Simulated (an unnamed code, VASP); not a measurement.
**Two plane-wave programs on Si2Ge2H**

```xyz
10
Lattice="7.8413 0.0000 0.0000 -3.9207 6.7908 0.0000 0.0000 0.0000 18.5880" Properties=species:S:1:pos:R:3 pbc="T T T"
Si    0.0000    2.2636    4.5880
Si   -1.9603    5.6590    4.5880
Si    3.9207    2.2636    4.5880
Si    1.9603    5.6590    4.5880
Ge    1.9603    1.1318    4.0000
Ge    0.0000    4.5272    4.0000
Ge    5.8810    1.1318    4.0000
Ge    3.9207    4.5272    4.0000
H     2.2931    5.4668    5.9980
H     3.5878    4.7193    5.9980
```

Alike in both runs: task single point; functional PBE; dispersion D3(BJ); k mesh 6 × 6 × 1; occupations gaussian, width 0.1 eV; no spin polarisation.

|  | VASP | unnamed code |
| --- | --- | --- |
| version | VASP 6.6.1 | unnamed code |
| potentials or method | VASP PAW PBE potentials, release 64 (Si, Ge_d, H) | scalar-relativistic, plane waves, PAW |
| plane-wave cutoff (eV) | 410 | 420 |
| valence electrons in the cell | 74 | 74 |

The unnamed code gave:

```
gap on the k mesh at the Fermi level (eV) : none
rms of the force components (eV/Å)        : 0.502
```

Task: Estimate VASP's values.

Result: gap on the k mesh at the Fermi level (eV): none; rms of the force components (eV/Å): 0.501.

Atom by atom the forces differ by 0.004 eV/Å (rms over components). A gap of «none» marks a metal or a gap that the smearing closes.

Run times:

- unnamed code: 27 s of wall time on 1 thread of an Intel Xeon 6975P-C (Granite Rapids), started by `dft run input.yaml --threads 1 --pin off --max-ram 3072MiB --backend cpu --events-out ev --progress --plain --runs-dir out`.

Each run was timed once on a host shared with other jobs, which can slow it. A run may also have computed things that aren't shown. The unnamed code was a development build.
